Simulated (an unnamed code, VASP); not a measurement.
**La3GaN4 in VASP and in the unnamed code**

```xyz
8
Lattice="3.8977 0.0000 0.0000 -1.9489 3.3755 0.0000 0.0000 0.0000 11.9407" Properties=species:S:1:pos:R:3 pbc="T T T"
Ga    0.0000    2.2504    0.0821
La    0.0000    2.2504    5.8793
La    1.9489    1.1252    2.5969
La    1.9489    1.1252    9.1615
N     0.0000    2.2504    1.9641
N     0.0000    2.2504    8.3546
N     1.9489    1.1252    5.1025
N     1.9489    1.1252   11.6367
```

Alike in both runs: task single point; functional PBE; k mesh 12 × 12 × 2; occupations fermi-dirac, width 0.02 eV; no spin polarisation.

```csv
,VASP,unnamed code
version,VASP 6.6.1,unnamed code
potentials or method,"VASP PAW PBE potentials, release 64 (Ga_d, La, N)","plane waves, PAW"
plane-wave cutoff (eV),520,420
valence electrons in the cell,66,66
```

```tsv
	VASP	unnamed code	unnamed code less VASP
pressure (GPa)	1.0	1.1	+0.12
rms of the force components (eV/Å)	0.095	0.092	-0.0025
```

Atom by atom the forces differ by 0.005 eV/Å (rms over components).

Spin-orbit coupling is off throughout.

Cost of the runs:

|  | VASP | unnamed code |
| --- | --- | --- |
| wall time | not given | 4.6 s |
| run on | 1 core | 4 threads |
| processor | AMD EPYC 9R45 (Zen 5) | AMD EPYC 9B45 (Zen 5) |
| launch command | `mpirun -np 1 vasp_std > vasp.out` | `dft run input.yaml --threads 4 --pin off --max-ram 6451MiB --backend cpu --events-out ev --progress --plain --runs-dir out` |

Each run was timed once on a host shared with other jobs, which can slow it. A time includes anything else that the run computed. The unnamed code was a development build. These times show the scale of the cost.
